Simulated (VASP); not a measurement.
## MgO: single point with PBE

MgO:

```xyz
2
Lattice="0.0000 2.1085 2.1085 2.1085 0.0000 2.1085 2.1085 2.1085 0.0000" Properties=species:S:1:pos:R:3 pbc="T T T"
Mg    0.0000    0.0000    0.0000
O     2.1085    2.1085    2.1085
```

| Property | Result |
| --- | --- |
| Program | VASP 6.6.1 |
| Task | single point |
| Functional | PBE |
| Potentials or basis | VASP PAW PBE potentials, release 64 (Mg_sv, O) |
| Cutoff | 840 eV |
| k mesh | 8 × 8 × 8 |
| Occupations | gaussian, width 0.02 eV |
| Spin | no spin polarisation |
| Dipole correction | no |
| Further INCAR settings | ALGO = Normal; EDIFF = 1e-06; NBANDS = 15 |

| Quantity | Value |
| --- | --- |
| Pressure | 4.2 GPa |
| Band gap on the k mesh | 4.71 eV |

Levels at points of the mesh, in eV from the valence-band top:
```tsv
k point	band 5	band 6	band 7	band 8	band 9	band 10	band 11	band 12
(0.00, 0.00, 0.00)	-17.23	0.00	0.00	0.00	4.71	15.79	15.79	15.79
(0.50, 0.00, 0.00)	-15.93	-4.59	-0.65	-0.65	7.88	12.58	16.30	16.30
(0.50, 0.50, 0.00)	-15.71	-4.04	-1.33	-1.33	9.12	9.96	13.07	18.94
```

It took 17 s on 1 thread of Intel(R) Xeon(R) Platinum 8259CL CPU @ 2.50GHz (Skylake/Cascade Lake) (shared host), peak memory 0.15 GiB.

Caveat: the cell stands under pressure.
